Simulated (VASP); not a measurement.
## YSe: single point with LDA

Crystal: YSe.

```
Y Se
1.0
     0.00000    2.83188    2.83188
     2.87500   -0.04312    2.87500
     2.87500    2.87500   -0.04312
Y Se
1 1
Direct
  0.00000 0.00000 0.00000
  0.50000 0.50000 0.50000
```

This cell differs from its parent crystal: strain -0.0300 x Voigt [0, 0, 0, 1, 0, 0].

| Property | Result |
| --- | --- |
| Program | VASP 6.6.1 |
| Task | single point |
| Functional | LDA |
| Potentials or basis | VASP PAW LDA potentials, release 64 (Y_sv, Se) |
| Cutoff | 520 eV |
| k mesh | 14 × 14 × 14 |
| Occupations | gaussian, width 0.15 eV |
| Spin | no spin polarisation |

The pressure is -4.5 GPa and the band gap on the k mesh is zero (an odd number of electrons rules out a gap without spin polarisation).

Stress tensor (GPa, compression positive):
```
-4.51  0.00  0.00
 0.00 -4.50  0.43
 0.00  0.43 -4.50
```

Levels at points of the mesh, in eV from the Fermi level:
| k point | band 6 | band 7 | band 8 | band 9 | band 10 | band 11 |
| --- | --- | --- | --- | --- | --- | --- |
| (0.00, 0.00, 0.00) | -3.04 | -2.96 | -2.88 | -0.35 | -0.24 | -0.08 |
| (0.50, 0.00, 0.00) | -6.78 | -4.93 | -4.81 | 1.70 | 2.18 | 2.21 |
| (0.00, 0.50, 0.00) | -6.80 | -4.81 | -4.68 | 1.79 | 2.01 | 2.29 |
| (0.50, 0.50, 0.00) | -5.38 | -3.82 | -3.82 | -2.11 | 1.62 | 2.31 |
| (0.00, 0.50, 0.50) | -5.38 | -3.93 | -3.70 | -2.11 | 1.64 | 2.36 |

It took 4.2 min on 1 thread of Oxide Virtual Turin-like Processor, with other jobs on the host, peak memory 0.44 GiB.

Caveat: the cell differs from its parent crystal (strain -0.0300 x Voigt [0, 0, 0, 1, 0, 0]); the cell stands under tension; an odd number of electrons without spin polarisation forces a metal; a magnetic or distorted state may lie lower.
